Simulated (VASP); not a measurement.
Se: electric field gradients with PBE

The system is Se.

```
Se
1.0
     0.00000    2.16625    2.16625
     2.16625    0.00000    2.16625
     2.16625    2.16625    0.00000
Se
1
Direct
  0.00000 0.00000 0.00000
```

```json
{
  "Program": "VASP 6.6.1",
  "Task": "electric field gradients",
  "Functional": "PBE",
  "Potentials or basis": "VASP PAW PBE potentials, release 64 (Se)",
  "Cutoff": "520 eV",
  "k mesh": "16 × 16 × 16",
  "Occupations": "fermi-dirac, width 0.03 eV",
  "Spin": "no spin polarisation",
  "Dipole correction": "no",
  "Further INCAR settings": "ALGO = Normal; EDIFF = 1e-08; NBANDS = 9"
}
```

- Pressure: 0.0 GPa
- Band gap on the k mesh: zero (band 3 reaches 8.44 eV, above the bottom of band 4 at 3.19 eV)

Levels at points of the mesh, in eV from the Fermi level:
```csv
k point,band 1,band 2,band 3,band 4,band 5,band 6,band 7
"(0.00, 0.00, 0.00)",-16.04,3.03,3.03,3.03,11.10,12.03,12.03
"(0.50, 0.00, 0.00)",-12.85,-6.69,1.77,1.77,8.48,11.14,11.14
"(0.50, 0.50, 0.00)",-11.61,-5.82,-0.80,-0.80,4.98,5.94,22.69
```

It took 7.2 s on 1 thread of Intel(R) Xeon(R) 6975P-C (Granite Rapids), with other jobs on the host, peak memory 0.15 GiB.

Caveat: without QUAD_EFG the Cq values of the log hold for a quadrupole moment of 1 mb, not for the nuclei.
